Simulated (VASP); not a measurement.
Here is a VASP 6.6.1 calculation.

INCAR

```
  PREC = Accurate
  ENCUT = 500
  EDIFF = 1E-6
  ISMEAR = -1
  SIGMA = 0.05
  LREAL = False
  LASPH = True
  NELM = 120
  ALGO = Normal
  ISIF = 2
  LWAVE = False
  LCHARG = True
  LELF = True
  LVHAR = True
  NBANDS = 17
  GGA_COMPAT = False
```

The input KPOINTS:

```
regular mesh
0
Gamma
  7 7 7
```

The input POSCAR:

```
TlBr
1.0
    3.9532877857      0.0000000000      0.0000000000
    0.0000000000      3.9532877857      0.0000000000
    0.0000000000      0.0000000000      3.9532877857
Tl Br
1 1
Direct
    0.0000000000      0.0000000000      0.0000000000
    0.5000000000      0.5000000000      0.5000000000
```

Potentials or basis: VASP PAW LDA potentials, release 64 (Tl_d, Br).

Run with:

```bash
$ cat potpaw_LDA.64/Tl_d/POTCAR potpaw_LDA.64/Br/POTCAR > POTCAR
$ mpirun -np 1 vasp_std > vasp.out
```

(1) What does it give for the pressure?

(2) Estimate the band gap on the k mesh.

Results:

(1) -2.3 GPa.

(2) 2.09 eV.

Caveat: spin-orbit coupling is left out, which moves the levels of the heavy elements; an odd mesh through Γ misses points on the zone boundary, where band edges can lie.

The LDA single point behind this (2 atoms in its input) took 13 s on one MPI rank of Intel Xeon 8259CL. The host was shared with other jobs, which can slow a run.
